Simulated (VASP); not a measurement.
Set up this calculation in VASP 6.6.1, as the native input.

- Task: single point
- Functional: PBE
- Potentials or basis: VASP PAW PBE potentials, release 64 (Si, Al)
- Cutoff: 400 eV
- k mesh: 13 × 9 × 1
- Occupations: fermi-dirac, width 0.08 eV
- Spin: no spin polarisation
- Dipole correction: yes
- Further INCAR settings: ALGO = Normal; EDIFF = 1e-06; NBANDS = 12; NELMDL = -8

The structure of Al2Si lies in POSCAR:

```
Al2Si
1.0
    2.8574853682      0.0000000000      0.0000000000
    0.0000000000      4.0410945620      0.0000000000
    0.0000000000      0.0000000000     18.8575000000
Si Al
1 2
Direct
    0.0000000000      0.0000000000      0.4245342840
    0.5000000000      0.5000000000      0.4999999959
    0.0000000000      0.0000000000      0.5754657201
```

The input as run:

INCAR

```
SYSTEM = Al2Si
PREC     = Accurate       ! precision mode
ENCUT    = 400            ! plane-wave cutoff, eV
EDIFF    = 1E-6           ! SCF threshold, eV
ISMEAR   = -1             ! smearing method
SIGMA    = 0.08           ! smearing width, eV
LREAL    = .FALSE.        ! projectors in reciprocal space
LASPH    = .TRUE.         ! aspherical terms in the spheres
NELM     = 120            ! most SCF steps
ALGO     = Normal         ! electronic algorithm
ISIF     = 2              ! what is computed and relaxed
LWAVE    = .FALSE.        ! write WAVECAR
LCHARG   = .FALSE.        ! write CHGCAR
LDIPOL   = .TRUE.       
IDIPOL   = 3            
DIPOL    = 0.5 0.5 0.500
GGA      = PE             ! functional
NBANDS   = 12             ! bands
GGA_COMPAT= .FALSE.      
NELMDL   = -8
```

KPOINTS

```
regular mesh
0
G
  13 9 1
  0 0 0
```

Potentials or basis: VASP PAW PBE potentials, release 64 (Si, Al).

The run is started by

```bash
$ cat potpaw_PBE.64/Si/POTCAR potpaw_PBE.64/Al/POTCAR > POTCAR
$ mpirun -np 1 vasp_std > vasp.out
```

Results of the run:

* Largest force: 0.670 eV/Å
* Band gap on the k mesh: zero (bands 5 and 6 overlap by 1.24 eV)

It took 93 s on 1 thread of Intel(R) Xeon(R) Processor (Emerald Rapids), on a shared host, peak memory 0.27 GiB.
